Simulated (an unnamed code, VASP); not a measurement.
Eu in VASP and in the unnamed code

```
CELL_PARAMETERS angstrom
-2.22747 2.22747 2.22747
2.22747 -2.22747 2.22747
2.22747 2.22747 -2.22747
ATOMIC_POSITIONS crystal
Eu 0.00000 0.00000 0.00000
```

Alike in both runs: functional r2SCAN; k mesh 10 × 10 × 10; occupations fermi-dirac, width 0.05 eV; collinear spin.

The unnamed code relaxed the structure, and its values are those at the end. VASP's run is a single point on that final structure, the one shown.

|  | VASP | unnamed code |
| --- | --- | --- |
| version | VASP 6.6.1 | unnamed code |
| potentials or method | VASP PAW PBE potentials, release 64 (Eu) | plane waves (500 eV) with PAW, scalar-relativistic |
| plane-wave cutoff (eV) | 520 | 500 |
| valence electrons in the cell | 17 | 17 |

|  | VASP | unnamed code | unnamed code less VASP |
| --- | --- | --- | --- |
| pressure (GPa) | -0.4 | 0.0 | +0.31 |
| net moment per atom (μB) | 7.70 | 7.88 | +0.180 |
| size of the moment on the site where the two differ most (μB) | 6.69 | 7.32 | +0.626 |

The net moments are unlike, so the other rows may belong to different states. VASP's potentials were made for PBE, not for r2SCAN. Site moments also hang on the region over which each program counts them.

Neither program's run includes spin-orbit coupling.
